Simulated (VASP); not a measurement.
# Te2Mo in VASP: single point with PBE

Aim: the single point of Te2Mo with PBE.

All numbers are computed with VASP 6.6.1; they aren't measurements. Logs are shortened: lines on timing, memory, paths and dates and some standing lists are left out, and cuts for length are marked.

### 1 The cell of the first run

The cell holds a slab with vacuum, 3 atoms: a = 3.518 Å, b = 3.518 Å, c = 16.605 Å, α = 90.00°, β = 90.00°, γ = 120.00°.

### 2 Single point, PBE, non-collinear spin, zero start, spin-orbit coupling

INCAR

```
PREC = Accurate ; ENCUT = 400
EDIFF = 1E-6 ; ISMEAR = 0
SIGMA = 0.05 ; LREAL = False
LASPH = True ; NELM = 200
ALGO = Normal ; ISIF = 2
LWAVE = False ; LCHARG = False
LNONCOLLINEAR = True ; MAGMOM = 0 0 0 0 0 0 0 0 0
LORBIT = 11 ; LSORBIT = True
GGA_COMPAT = False ; LORBMOM = True
LMAXMIX = 4 ; GGA = PE
NBANDS = 39 ; NELMDL = -8
```

KPOINTS

```
Automatic mesh
0
Gamma
  24 24 1
```

POSCAR

```
Te2Mo
1.0
    3.5181997500      0.0000000000      0.0000000000
   -1.7590998800      3.0468503600      0.0000000000
    0.0000000000      0.0000000000     16.6051888000
Te Mo
2 1
Direct
    0.3333333300      0.6666666700      0.3914439100
    0.3333333300      0.6666666700      0.6085560900
    0.6666666700      0.3333333300      0.5000000000
```

Potentials or basis: VASP PAW PBE potentials, release 64 (Te, Mo_sv).

Launch:

```bash
> cat potpaw_PBE.64/Te/POTCAR potpaw_PBE.64/Mo_sv/POTCAR > POTCAR
> mpirun -np 1 vasp_ncl > vasp.out
```

OUTCAR:

```text
PREC = Accurate
   ENCUT = 400
   EDIFF = 1E-6
   ISMEAR = 0
   LREAL = False
   LASPH = True
   NELM = 200
   ISIF = 2
   LNONCOLLINEAR = True
   LORBIT = 11
   LSORBIT = True
   GGA = PE
   NELMDL = -8

 ion  position               nearest neighbor table
   1  0.333  0.667  0.391-   3 2.72   3 2.72   3 2.72   2 3.61
   2  0.333  0.667  0.609-   3 2.72   3 2.72   3 2.72   1 3.61
   3  0.667  0.333  0.500-   1 2.72   2 2.72   1 2.72   2 2.72   1 2.72   2 2.72

  LATTYP: Found a hexagonal cell.
 ALAT       =     3.5181997500
 C/A-ratio  =     4.7197970496

  Lattice vectors:

 A1 = (   3.5181997500,   0.0000000000,   0.0000000000)
 A2 = (  -1.7590998800,   3.0468503600,   0.0000000000)
 A3 = (   0.0000000000,   0.0000000000,  16.6051888000)

Analysis of symmetry for initial positions (statically):
=====================================================================
 Subroutine PRICEL returns:
 Original cell was already a primitive cell.

 Routine SETGRP: Setting up the symmetry group for a
 hexagonal supercell.

 Subroutine GETGRP returns: Found 12 space group operations
 (whereof 12 operations were pure point group operations)
 out of a pool of 24 trial point group operations.

The static configuration has the point symmetry D_3h.

Analysis of symmetry for dynamics (positions and initial velocities):
=====================================================================
 Subroutine PRICEL returns:
 Original cell was already a primitive cell.

 Routine SETGRP: Setting up the symmetry group for a
 hexagonal supercell.

 Subroutine GETGRP returns: Found 12 space group operations
 (whereof 12 operations were pure point group operations)
 out of a pool of 24 trial point group operations.

The dynamic configuration has the point symmetry D_3h.

Analysis of structural, dynamic, and magnetic symmetry:
=====================================================================
 Subroutine PRICEL returns:
 Original cell was already a primitive cell.

 Routine SETGRP: Setting up the symmetry group for a
 hexagonal supercell.

 Subroutine GETGRP returns: Found 12 space group operations
 (whereof 12 operations were pure point group operations)
 out of a pool of 24 trial point group operations.

The overall configuration has the point symmetry D_3h.

 Subroutine INISYM returns: Found 12 space group operations
 (whereof 12 operations are pure point group operations),
[... 1167 lines left out ...]
     -0.00000      2.03123      6.50000        -0.000000     -0.000000     -0.293776
     -0.00000      2.03123     10.10519        -0.000000     -0.000000      0.293776
      1.75910      1.01562      8.30259         0.000000      0.000000      0.000000
 -----------------------------------------------------------------------------------
    total drift:                               -0.000026      0.000015      0.000000

  FREE ENERGIE OF THE ION-ELECTRON SYSTEM (eV)
  ---------------------------------------------------
  free  energy   TOTEN  =       -18.3092280151 eV

  energy  without entropy=      -18.3092280151  energy(sigma->0) =      -18.30922802

 orbital moment (x)

 # of ion     p       d       tot
 ----------------------------------------
  1         0.000  -0.000   0.000
  2        -0.000  -0.000  -0.000
  3         0.000   0.000   0.000
 ----------------------------------------
            0.000  -0.000   0.000

 orbital moment (y)

 # of ion     p       d       tot
 ----------------------------------------
  1         0.000  -0.000  -0.000
  2         0.000   0.000   0.000
  3         0.000   0.000   0.000
 ----------------------------------------
            0.000  -0.000   0.000

 orbital moment (z)

 # of ion     p       d       tot
 ----------------------------------------
  1         0.000   0.000   0.000
  2         0.000   0.000   0.000
  3         0.000  -0.000  -0.000
 ----------------------------------------
            0.000  -0.000  -0.000

 Spin-Orbit-Coupling matrix elements

 Ion:    1  E_soc:     -0.1987602
 l=   1
     0.0000000    -0.0329745    -0.0330282
    -0.0329745     0.0000000    -0.0329745
    -0.0330282    -0.0329745     0.0000000
 l=   2
     0.0000000    -0.0000262     0.0000000    -0.0000262    -0.0001562
    -0.0000262     0.0000000    -0.0000873     0.0000327    -0.0000262
     0.0000000    -0.0000873     0.0000000    -0.0000873     0.0000000
    -0.0000262     0.0000327    -0.0000873     0.0000000    -0.0000262
    -0.0001562    -0.0000262     0.0000000    -0.0000262     0.0000000
 l=   3
     0.0000000     0.0000000     0.0000000     0.0000000     0.0000000     0.0000000     0.0000000
     0.0000000     0.0000000     0.0000000     0.0000000     0.0000000     0.0000000     0.0000000
     0.0000000     0.0000000     0.0000000     0.0000000     0.0000000     0.0000000     0.0000000
     0.0000000     0.0000000     0.0000000     0.0000000     0.0000000     0.0000000     0.0000000
[... 29 lines left out ...]
 l=   2
     0.0000000    -0.0005313     0.0000000    -0.0005313    -0.0041548
    -0.0005313     0.0000000    -0.0021152    -0.0005676    -0.0005313
     0.0000000    -0.0021152     0.0000000    -0.0021152     0.0000000
    -0.0005313    -0.0005676    -0.0021152     0.0000000    -0.0005313
    -0.0041548    -0.0005313     0.0000000    -0.0005313     0.0000000
 l=   3
     0.0000000     0.0000000     0.0000000     0.0000000     0.0000000     0.0000000     0.0000000
     0.0000000     0.0000000     0.0000000     0.0000000     0.0000000     0.0000000     0.0000000
     0.0000000     0.0000000     0.0000000     0.0000000     0.0000000     0.0000000     0.0000000
     0.0000000     0.0000000     0.0000000     0.0000000     0.0000000     0.0000000     0.0000000
     0.0000000     0.0000000     0.0000000     0.0000000     0.0000000     0.0000000     0.0000000
     0.0000000     0.0000000     0.0000000     0.0000000     0.0000000     0.0000000     0.0000000
     0.0000000     0.0000000     0.0000000     0.0000000     0.0000000     0.0000000     0.0000000

 total charge

# of ion       s       p       d       tot
------------------------------------------
    1        1.383   1.986   0.062   3.431
    2        1.383   1.986   0.062   3.431
    3        2.254   6.151   3.991  12.396
--------------------------------------------------
tot          5.021  10.123   4.115  19.259

 magnetization (x)

# of ion       s       p       d       tot
------------------------------------------
    1        0.000   0.000  -0.000   0.000
    2        0.000  -0.000  -0.000  -0.000
    3        0.000   0.000   0.000   0.000
--------------------------------------------------
tot          0.000   0.000  -0.000  -0.000

 magnetization (y)

# of ion       s       p       d       tot
------------------------------------------
    1        0.000   0.000  -0.000  -0.000
    2        0.000   0.000   0.000   0.000
    3        0.000  -0.000   0.000   0.000
--------------------------------------------------
tot          0.000  -0.000   0.000   0.000

 magnetization (z)

# of ion       s       p       d       tot
------------------------------------------
    1       -0.000  -0.000  -0.000  -0.000
    2       -0.000  -0.000  -0.000  -0.000
    3       -0.000  -0.000  -0.000  -0.000
--------------------------------------------------
tot         -0.000  -0.000  -0.000  -0.000
```

Run time: 41 min. Hardware: 1 thread of Oxide Virtual Turin-like, shared host; peak memory 0.91 GiB.

What came out:

- Free energy: -18.3092 eV
- Largest force: 0.294 eV/Å
- Net moment: 0.00 μB per cell
- Valence electrons inside the program's atomic spheres: Te 3.43; Mo 12.40

Forces on the atoms (eV/Å):
```
Te   0.000  0.000 -0.294
Te   0.000  0.000  0.294
Mo   0.000  0.000  0.000
```

Moments on the atoms (μB; x, y, z):
```
Te  0.00 0.00 0.00
Te  0.00 0.00 0.00
Mo  0.00 0.00 0.00
```

Caveat: there is no dipole correction, which matters where the two faces differ.
